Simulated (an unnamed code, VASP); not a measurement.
## CoPtO2: VASP beside the unnamed code

```xyz
12
Lattice="2.8548 0.0000 0.0000 -1.4274 2.4723 0.0000 0.0000 0.0000 17.8833" Properties=species:S:1:pos:R:3 pbc="T T T"
Co    1.4274    0.8241   14.9027
Co    0.0000    1.6482    2.9805
Co    0.0000    0.0000    8.9416
Pt    0.0000    0.0000    0.0000
Pt    1.4274    0.8241    5.9611
Pt    0.0000    1.6482   11.9222
O     0.0000    0.0000   15.8741
O     0.0000    1.6482   13.9313
O     1.4274    0.8241    3.9520
O     0.0000    0.0000    2.0091
O     0.0000    1.6482    9.9130
O     1.4274    0.8241    7.9702
```

Alike in both runs: task single point; functional PBE; k mesh 12 × 12 × 2; occupations gaussian, width 0.1 eV; no spin polarisation.

|  | VASP | unnamed code |
| --- | --- | --- |
| version | VASP 6.6.1 | unnamed code |
| potentials or method | VASP PAW PBE potentials, release 64 (Co_sv, Pt_sv_GW, O) | scalar-relativistic, plane waves, PAW |
| plane-wave cutoff (eV) | 700 | 420 |
| valence electrons in the cell | 141 | 141 |

|  | VASP | unnamed code | unnamed code less VASP |
| --- | --- | --- | --- |
| gap on the k mesh at the Fermi level (eV) | none | none | - |
| pressure (GPa) | -0.3 | 0.3 | +0.69 |
| traceless stress, the component that is largest in VASP (GPa) | 1.00 | 0.83 | -0.175 |
| rms of the force components (eV/Å) | 0.024 | 0.016 | -0.0080 |

Atom by atom the forces differ by 0.008 eV/Å (rms over components). A gap of «none» marks a metal or a gap that the smearing closes.

Neither program's run includes spin-orbit coupling.

How long it took:

|  | VASP | unnamed code |
| --- | --- | --- |
| wall time | not given | 17 s |
| run on | 1 core | 1 thread |
| processor | AMD EPYC 9R45 (Zen 5) | Arm Neoverse V2 |
| launch command | `mpirun -np 1 vasp_std > vasp.out` | `dft run input.yaml --threads 1 --pin off --max-ram 2560MiB --backend cpu --events-out ev --progress --plain --runs-dir out` |

Each time is that of a single run on a host shared with other jobs, which can slow it. A run may also have computed things that aren't shown. The unnamed code was a development build.
